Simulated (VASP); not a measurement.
# KNaF2 (R-3m) in VASP: further runs, part 3 of 3

VASP 6.6.1. Earlier steps stand in the parts before.

## (5) Single point, PBE

Contents of INCAR:

```
SYSTEM = KNaF2
PREC = Accurate
ENCUT = 520
EDIFF = 1E-7
ISMEAR = 0
SIGMA = 0.01
LREAL = .False.
LASPH = .True.
NELM = 80
ALGO = Normal
ISIF = 2
LWAVE = .False.
LCHARG = .False.
GGA = PE
NBANDS = 23
```

Contents of KPOINTS:

```
Automatic mesh
0
Gamma
  9 9 9
  0 0 0
```

Contents of POSCAR:

```
KNaF2
1.0
    1.7833161258      1.0295980453      5.9059455759
   -1.7833161258      1.0295980453      5.9059455759
    0.0000000000     -2.0591960906      5.9059455759
K Na F
1 1 2
Direct
    0.5000000000      0.5000000000      0.5000000000
    0.0000000000      0.0000000000      0.0000000000
    0.7399933331      0.7399933331      0.7399933331
    0.2600066669      0.2600066669      0.2600066669
```

Potentials or basis: VASP PAW PBE potentials, release 64 (K_sv, Na_pv, F).

Launch:

```
$ cat potpaw_PBE.64/K_sv/POTCAR potpaw_PBE.64/Na_pv/POTCAR potpaw_PBE.64/F/POTCAR > POTCAR
$ mpirun -np 1 vasp_std > vasp.out
```

OUTCAR:

```text
SYSTEM = KNaF2
   PREC = Accurate
   ENCUT = 520
   EDIFF = 1E-7
   ISMEAR = 0
   LREAL = .False.
   LASPH = .True.
   NELM = 80
   ISIF = 2
   GGA = PE

 ion  position               nearest neighbor table
   1  0.500  0.500  0.500-   4 2.64   4 2.64   3 2.64   3 2.64   4 2.64   3 2.64
   2  0.000  0.000  0.000-
   3  0.740  0.740  0.740-   1 2.64   1 2.64   1 2.64
   4  0.260  0.260  0.260-   1 2.64   1 2.64   1 2.64

  LATTYP: Found a trigonal (rhomboedric) cell.
 ALAT       =     6.2546368148
 COS(alpha) =     0.8374142512

  Lattice vectors:

 A1 = (   1.7833161258,   1.0295980453,   5.9059455759)
 A2 = (  -1.7833161258,   1.0295980453,   5.9059455759)
 A3 = (   0.0000000000,  -2.0591960906,   5.9059455759)

Analysis of symmetry for initial positions (statically):
=====================================================================
 Subroutine PRICEL returns:
 Original cell was already a primitive cell.

 Routine SETGRP: Setting up the symmetry group for a
 trigonal (rhombohedral) supercell.

 Subroutine GETGRP returns: Found 12 space group operations
 (whereof 12 operations were pure point group operations)
 out of a pool of 12 trial point group operations.

The static configuration has the point symmetry D_3d.

Analysis of symmetry for dynamics (positions and initial velocities):
=====================================================================
 Subroutine PRICEL returns:
 Original cell was already a primitive cell.

 Routine SETGRP: Setting up the symmetry group for a
 trigonal (rhombohedral) supercell.

 Subroutine GETGRP returns: Found 12 space group operations
 (whereof 12 operations were pure point group operations)
 out of a pool of 12 trial point group operations.

[... 117 lines left out ...]
   EMIN   =  10.00;   EMAX   =-10.00  energy-range for DOS
   EFERMI =   0.00;   METHOD = LEGACY
   ISMEAR =     0;   SIGMA  =   0.01  broadening in eV -4-tet -1-fermi 0-gaus
   EFERMI_NEDOS =   21; number of points for ismear=-14 and -15
   IALGO  =     38    algorithm
   IMIX   =      4    mixing-type and parameters
     AMIX     =   0.40;   BMIX     =  1.00
     AMIX_MAG =   1.60;   BMIX_MAG =  1.00
  volume/ion in A,a.u.               =      16.27       109.77
  Fermi-wavevector in a.u.,A,eV,Ry     =   1.264745  2.390022 21.763609  1.599580
  Thomas-Fermi vector in A             =   2.398034
   LORBIT       =      0    0 simple, 1 ext, 2 COOP (PROOUT), +10 PAW based schemes
   GGA     = PE    functional components
   LHFCALC =     F    Hartree Fock is set to
   AEXX    =    0.0000 exact exchange contribution
   IVDW    =     0    specifies the selected vdW correction
   LEPSILON=     F    determine dielectric tensor
   LRPA    =     F    only Hartree local field effects (RPA)
 non-spin polarized calculation
 Gauss-broadening in eV      SIGMA  =   0.01
  energy-cutoff  :      520.00
  volume of cell :       65.06
 maximum number of plane-waves:      1780
   NGX = 23   NGY = 23   NGZ = 23

 number of electron      29.9999996 magnetization

 Free energy of the ion-electron system (eV)
  ---------------------------------------------------
  ext. energy  EPLUGINS =         0.00000000
  ---------------------------------------------------
  free energy    TOTEN  =       -16.72194159 eV

  energy without entropy =      -16.72194159  energy(sigma->0) =      -16.72194159

 E-fermi :  -2.4727     XC(G=0):  -8.5772

 val. band max:       -2.5591502381   @ k =   0.0000   0.0000   0.0000
 cond. band min:       3.3599771544   @ k =   0.0000   0.0000   0.0000
 fundamental gap:      5.9191273925
 Fermi energy:        -2.4726552873

 k-point     1 :       0.0000    0.0000    0.0000
  band No.  band energies     occupation
      1     -28.8327      2.00000
      2     -22.1807      2.00000
      3     -21.9314      2.00000
      4     -21.9314      2.00000
      5     -21.4218      2.00000
      6     -21.2100      2.00000
[... 613 lines left out ...]
     22      11.5982      0.00000
     23      11.6896      0.00000

 [... further k-points ...]

------------------------ aborting loop because EDIFF is reached ----------------------------------------

  FORCE on cell =-STRESS in cart. coord.  units (eV):
  Direction    XX          YY          ZZ          XY          YZ          ZX
  --------------------------------------------------------------------------------------
  -------------------------------------------------------------------------------------
  Total       -0.0161522     -0.0161522     -0.0058369      0.0000000     -0.0000000      0.0000000
  in kB       -0.3977455     -0.3977455     -0.1437336      0.0000000     -0.0000000      0.0000000
  external PRESSURE =      -0.3130749 kB  Pullay stress =       0.0000000 kB

 VOLUME and BASIS-vectors are now :
 -----------------------------------------------------------------------------
  energy-cutoff  :      520.00
  volume of cell :       65.06
      direct lattice vectors                 reciprocal lattice vectors
     1.783316126  1.029598045  5.905945576     0.280376537  0.161875469  0.056440299
    -1.783316126  1.029598045  5.905945576    -0.280376537  0.161875469  0.056440299
     0.000000000 -2.059196091  5.905945576     0.000000000 -0.323750938  0.056440299

 POSITION                                       TOTAL-FORCE (eV/Angst)
 -----------------------------------------------------------------------------------
      0.00000      0.00000      8.85892         0.000000     -0.000000     -0.000000
      0.00000      0.00000      0.00000        -0.000000     -0.000000     -0.000000
      0.00000      0.00000     13.11108        -0.000000      0.000000     -0.016331
      0.00000      0.00000      4.60676        -0.000000      0.000000      0.016331
 -----------------------------------------------------------------------------------
    total drift:                                0.000000      0.000000     -0.000000

  FREE ENERGIE OF THE ION-ELECTRON SYSTEM (eV)
  ---------------------------------------------------
  free  energy   TOTEN  =       -16.7219415885 eV

  energy  without entropy=      -16.7219415885  energy(sigma->0) =      -16.72194159
```

stdout:

```text
POSCAR found type information on POSCAR K NaF
 POSCAR found :  3 types and       4 ions
 scaLAPACK will be used
 LDA part: xc-table for (Slater+PW92), standard interpolation
 POSCAR, INCAR and KPOINTS ok, starting setup
 FFT: planning ... GRIDC
 FFT: planning ... GRID_SOFT
 FFT: planning ... GRID
 WAVECAR not read
 entering main loop
```

Wall time 2.6 min (1 thread of Intel Xeon 6975P-C (Granite Rapids), shared host); peak memory 0.38 GiB.

Results:

```yaml
Free_energy: -16.7219 eV
Pressure: 0.0 GPa
Largest_force: 0.016 eV/Å
Band_gap_on_the_k_mesh: 5.92 eV
```

Forces in eV/Å, atoms in the order of the input:
```
K    0.000  0.000  0.000
Na   0.000  0.000  0.000
F    0.000  0.000 -0.016
F    0.000  0.000  0.016
```

A k mesh can miss the band edges.

## (6) Relaxation of cell and atoms, PBE

Contents of INCAR:

```
SYSTEM = KNaF2
  ALGO = Normal
  EDIFF = 1E-6
  EDIFFG = -0.001
  ENCUT = 600
  GGA = PE
  IBRION = 2
  ISIF = 3
  ISMEAR = 0
  LASPH = .True.
  LCHARG = .False.
  LREAL = .False.
  LWAVE = .False.
  NELM = 100
  NSW = 80
  PREC = Accurate
  SIGMA = 0.01
```

Contents of KPOINTS:

```
k-points
0
Gamma
  9 9 9
  0 0 0
```

Contents of POSCAR:

```
KNaF2
1.0
    1.7838844483      1.0299261664      5.9038045153
   -1.7838844483      1.0299261664      5.9038045153
    0.0000000000     -2.0598523329      5.9038045153
K Na F
1 1 2
Direct
    0.5000000000      0.5000000000      0.5000000000
    0.0000000000      0.0000000000      0.0000000000
    0.7400115906      0.7400115906      0.7400115906
    0.2599884094      0.2599884094      0.2599884094
```

Potentials or basis: VASP PAW PBE potentials, release 64 (K_sv, Na_pv, F).

Launch:

```
$ cat potpaw_PBE.64/K_sv/POTCAR potpaw_PBE.64/Na_pv/POTCAR potpaw_PBE.64/F/POTCAR > POTCAR
$ mpirun -np 1 vasp_std > vasp.out
```

Wall time 15 min (1 thread of Intel Xeon 6975P-C (Granite Rapids), shared host); peak memory 0.43 GiB.

The run converged. Its results:

* Free energy: -16.7255 eV
* Relaxed volume: 16.22 Å³/atom
* Relaxed cell: a = 6.250 Å, b = 6.250 Å, c = 6.250 Å, α = 33.12°, β = 33.12°, γ = 33.12°
* Space group after relaxing (to 0.1 Å): R-3m (No. 166)
* Energy gained by relaxing: 0.0 meV/atom
* Ionic steps: 22
* Pressure after relaxing: 0.0 GPa
* Band gap on the k mesh: 5.93 eV

The path:
```
step  energy change (eV)  largest force (eV/Å)  pressure (GPa)  volume (Å³)
   1              0.0000                0.0186           -0.09        65.08
   2             -0.0001                0.0152           -0.05        65.00
   3             -0.0001                0.0075            0.03        64.80
   4             -0.0001                0.0035            0.03        64.83
   5             -0.0001                0.0052           -0.01        64.88
   6             -0.0001                0.0013            0.02        64.85
   7             -0.0001                0.0019            0.02        64.86
   8             -0.0001                0.0031            0.01        64.87
   9             -0.0001                0.0030            0.00        64.86
  10             -0.0001                0.0021            0.00        64.86
  11             -0.0001                0.0017            0.01        64.85
  12             -0.0001                0.0001            0.02        64.85
  13             -0.0001                0.0011            0.03        64.85
  14             -0.0001                0.0013            0.02        64.85
  15             -0.0001                0.0008            0.02        64.85
  16             -0.0001                0.0009            0.02        64.85
  17             -0.0001                0.0010            0.02        64.85
  18             -0.0001                0.0012            0.02        64.85
  19             -0.0001                0.0011            0.02        64.85
  20             -0.0001                0.0010            0.02        64.86
  21             -0.0001                0.0007            0.02        64.87
  22             -0.0001                0.0005            0.00        64.89
```

Final structure:
```xyz
4
Lattice="1.7815 1.0285 5.9021 -1.7815 1.0285 5.9021 0.0000 -2.0571 5.9021" Properties=species:S:1:pos:R:3 pbc="T T T"
K     0.0000    0.0000    8.8532
Na    0.0000    0.0000    0.0000
F     0.0000    0.0000   13.0990
F     0.0000    0.0000    4.6073
```

Levels at points of the mesh, in eV from the valence-band top:
```tsv
k point	band 13	band 14	band 15	band 16	band 17	band 18
(0.00, 0.00, 0.00)	-0.04	-0.04	0.00	5.93	9.14	10.27
```

A k mesh can miss the band edges.

## (7) Overview

```tsv
task	cell	k mesh	cutoff (eV)	smearing	gap on the mesh (eV)	pressure (GPa)	relaxed volume (Å³/atom)	largest force (eV/Å)
single point	a = 6.253 Å, angles 33.2°, 4 atoms, atomic positions A	9 × 9 × 9	520	gaussian 0.02 eV	5.92	0.0	-	0.02
relaxation of cell and atoms	relaxed from a = 6.431 Å, angles 33.0°, 4 atoms, atomic positions B	9 × 9 × 9	600	gaussian 0.02 eV	5.94	0.0	16.20	-
single point	a = 6.431 Å, angles 33.0°, 4 atoms, atomic positions B	6 × 6 × 6	520	gaussian 0.1 eV	5.58	-2.3	-	0.02
single point	a = 6.255 Å, angles 33.1°, 4 atoms, atomic positions A	9 × 9 × 9	520	gaussian 0.01 eV	5.92	0.0	-	0.02
relaxation of cell and atoms	relaxed from a = 6.253 Å, angles 33.2°, 4 atoms, atomic positions A	9 × 9 × 9	600	gaussian 0.01 eV	5.93	0.0	16.22	-
```

Alike in all rows: level PBE; potentials or basis VASP PAW PBE potentials, release 64 (K_sv, Na_pv, F); no spin polarisation.

Total energies depend on the potentials used, so only differences within one code and one set of settings carry meaning.
